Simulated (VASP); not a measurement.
OsSCl: single point with PBE

OsSCl:

```
CELL_PARAMETERS angstrom
7.15140 0.03284 -0.02029
0.01693 3.82609 -0.02764
-0.02616 -0.06913 9.26906
ATOMIC_POSITIONS crystal
S 0.83835 0.27989 0.97583
S 0.66970 0.82124 0.44425
S 0.27413 0.24531 0.56430
S 0.18608 0.72356 0.03920
Os 0.15553 0.22747 0.87456
Os 0.39264 0.72744 0.36918
Os 0.62457 0.15853 0.62334
Os 0.82056 0.75451 0.14817
Cl 0.53419 0.25264 0.16832
Cl 0.96737 0.80015 0.68955
Cl 0.02011 0.25314 0.31681
Cl 0.49478 0.72950 0.82141
```

```yaml
Program: VASP 6.6.1
Task: single point
Functional: PBE
Potentials_or_basis: VASP PAW PBE potentials, release 64 (S, Os, Cl)
Cutoff: 520 eV
k_mesh: 3 × 5 × 2, shifted
Occupations: fermi-dirac, width 0.1 eV
Spin: no spin polarisation
```

| Property | Result |
| --- | --- |
| Pressure | -11.7 GPa |
| Largest force | 3.761 eV/Å |
| Band gap on the k mesh | zero (bands 42 and 43 overlap by 0.12 eV) |

Forces in eV/Å, atoms in the order of the input:
```
S    1.390 -0.396  0.922
S    0.291 -1.355  0.344
S    3.319  0.013 -1.770
S   -1.504  0.306 -1.505
Os  -2.135 -0.226  2.262
Os  -1.067 -0.533  1.219
Os  -1.895  0.413  0.678
Os   2.658  0.125 -1.975
Cl  -0.690  0.195  1.338
Cl  -0.024  0.664  0.746
Cl  -0.901  0.152 -1.020
Cl   0.559  0.641 -1.239
```

Stress tensor (GPa, compression positive):
```
 -7.98   1.25   3.13
  1.25 -16.27   1.15
  3.13   1.15 -10.77
```

Levels at points of the mesh, in eV from the Fermi level:
```csv
k point,band 40,band 41,band 42,band 43,band 44,band 45
"(0.50, 0.00, 0.00)",-0.47,-0.27,-0.18,-0.01,0.24,0.61
"(0.50, 0.00, 0.50)",-0.46,-0.30,-0.09,-0.06,0.24,0.55
```

It took 10 min on 1 thread of Intel(R) Xeon(R) Platinum 8375C CPU @ 2.90GHz (Ice Lake), on a shared host, peak memory 0.42 GiB.

Caveat: the cell stands under tension; spin-orbit coupling is left out, which moves the levels of the heavy elements; forces of over 1 eV/Å act on the atoms, so gaps and moduli don't describe the material at rest.
